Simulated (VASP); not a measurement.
A run of VASP 6.6.1 is set up as follows.

The input INCAR:

```
SYSTEM = AlSi11O23
ALGO = Normal
EDIFF = 1E-6
ENCUT = 520
GGA = PE
GGA_COMPAT = .FALSE.
ISIF = 2
ISMEAR = -1
LASPH = .TRUE.
LCHARG = .FALSE.
LREAL = Auto
LWAVE = .FALSE.
NBANDS = 116
NELECT = 184.0
NELM = 120
PREC = Accurate
SIGMA = 0.01
```

File KPOINTS:

```
Automatic mesh
0
Gamma
  1 1 1
  0.25 0.25 0.25
```

POSCAR

```
AlSi11O23
1.0
   -2.5104095100      4.3481568300      5.5092742100
    5.0208190300      0.0000000000      5.5092742100
    5.0208190300      8.6963136500      0.0000000000
Si O Al
11 23 1
Direct
    0.3960042502      0.9087401338      0.0623103688
    0.9111834872      0.4207129314      0.2750987724
   -0.0012152993     -0.0061544978      0.2598658499
    0.4980533231      0.5130558903      0.0076816300
    0.0857003074      0.5655979993      0.4485005804
    0.5910220064      0.0841593180      0.2116453446
    0.3970391437      0.9600928624      0.5400095230
    0.9044384599      0.4498264545      0.7727598299
   -0.0023833827      0.0137706884      0.7688593916
    0.1025636022      0.5835781066      0.9410514021
    0.6438673219     -0.1211956696      0.7596224547
    0.0600187860      0.4765327892      0.3323015333
    0.5230762657      0.9559802539      0.1427667547
    0.0800785755      0.7997551110      0.3789623004
    0.5965876779      0.3032038028      0.0984313257
    0.1687299876      0.0187484405      0.1050632658
    0.6889075714      0.5131909717      0.3474184643
    0.2916311154      0.4511381812      0.4879839540
    0.8105910127      0.9702687987      0.2260984450
    0.4257719351      0.6697681321      0.1042406679
    0.9482402138      0.1832045301      0.3210285786
    0.4444919138      0.0958178042      0.3722151727
    0.9587470169      0.5061816172      0.0972355225
    0.0637635627      0.4983905162      0.8240143835
    0.5708263127      0.9391650688      0.6154654807
    0.0624317658      0.8233256838      0.8978176569
    0.1827717141      0.0609581652      0.6320398633
    0.6794315610      0.6055133760      0.8495815485
    0.3350926383      0.4992617950      0.9409680621
    0.8439804669      0.9461998613      0.7197968867
    0.4006774520      0.7398061392      0.5504988258
    0.8943397285      0.2197931848      0.8235890882
    0.4778743063     -0.0278907119      0.8845524744
    0.9087409961      0.5431163656      0.6020323754
    0.4678208620      0.5667142524      0.4593040919
```

Potentials or basis: VASP PAW PBE potentials, release 64 (Si, O, Al).

The run is started by

```sh
$ cat potpaw_PBE.64/Si/POTCAR potpaw_PBE.64/O/POTCAR potpaw_PBE.64/Al/POTCAR > POTCAR
$ mpirun -np 1 vasp_std > vasp.out
```

Question: Estimate the largest force.

Answer: 0.066 eV/Å.

Forces on the atoms (eV/Å):
```
Si   0.009 -0.001  0.026
Si  -0.006 -0.008  0.004
Si   0.009  0.013 -0.012
Si  -0.040  0.013 -0.003
Si   0.007 -0.017 -0.017
Si  -0.006 -0.021  0.008
Si   0.053  0.006  0.039
Si   0.002  0.016 -0.024
Si   0.023 -0.020  0.018
Si  -0.036 -0.009  0.001
Si  -0.038 -0.028  0.022
O    0.005 -0.010 -0.008
O    0.008 -0.010  0.001
O   -0.011 -0.006 -0.005
O   -0.008  0.008 -0.020
O    0.013  0.002 -0.007
O    0.013 -0.001 -0.012
O   -0.017  0.024  0.004
O    0.001  0.009  0.015
O    0.019 -0.006  0.012
O    0.000 -0.014  0.010
O   -0.011  0.002  0.002
O    0.008  0.025 -0.011
O    0.028  0.016  0.006
O    0.004 -0.038 -0.027
O   -0.005  0.001 -0.010
O   -0.014  0.009  0.004
O    0.009  0.006  0.002
O    0.012 -0.009 -0.006
O    0.004  0.035  0.010
O   -0.029 -0.003 -0.019
O   -0.010 -0.002 -0.007
O    0.019  0.023 -0.020
O   -0.008 -0.029  0.016
Al  -0.010  0.023  0.006
```

Caveat: the k points lie up to 0.92 Å⁻¹ apart, too coarse for converged energies, forces and pressures; the cell carries a net charge on a neutralising background, which shifts energy and pressure.

Cost: the PBE single point behind this (35 atoms in its input) took 4.7 min of wall time on one MPI rank of Intel Xeon 8481C. The host was shared with other jobs.
